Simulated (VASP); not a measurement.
Here is a VASP 6.6.1 calculation.

The input INCAR:

```
SYSTEM = La3Y2F
ALGO = Normal ; EDIFF = 1E-7
ENCUT = 520 ; GGA = PE
ISIF = 2 ; ISMEAR = 0
LASPH = .True. ; LCHARG = .False.
LREAL = .False. ; LWAVE = .False.
NBANDS = 40 ; NELM = 80
PREC = Accurate ; SIGMA = 0.1
```

KPOINTS

```
k-points
0
Gamma
  3 3 4
  0 0 0
```

The input POSCAR:

```
La3Y2F
1.0
    6.4090014562     -0.0000000028      0.0000000000
   -3.2045007257      5.5503580753      0.0000000000
    0.0000000000      0.0000000000      6.0920065544
La Y F
3 2 1
Direct
    0.0000000000      0.5000000000      0.0000000000
    0.5000000000      0.5000000000      0.0000000000
    0.5000000000      0.0000000000      0.0000000000
    0.6666666667      0.3333333333      0.5000000000
    0.3333333333      0.6666666667      0.5000000000
    0.0000000000      0.0000000000      0.5000000000
```

Potentials or basis: VASP PAW PBE potentials, release 64 (La, Y_sv, F).

Command:

```sh
$ cat potpaw_PBE.64/La/POTCAR potpaw_PBE.64/Y_sv/POTCAR potpaw_PBE.64/F/POTCAR > POTCAR
$ mpirun -np 1 vasp_std > vasp.out
```

What does it give for the band gap on the k mesh?

Zero (bands 31 and 32 overlap by 0.43 eV).

Estimate the pressure.

0.0 GPa.

Caveat: the k points lie up to 0.38 Å⁻¹ apart; spin-orbit coupling is left out, which moves the levels of the heavy elements.

Run time: the PBE single point behind this (6 atoms in its input) needed 4 min on one MPI rank of Intel Xeon Platinum 8259CL (Skylake/Cascade Lake). The host was shared with other jobs, which can slow a run.
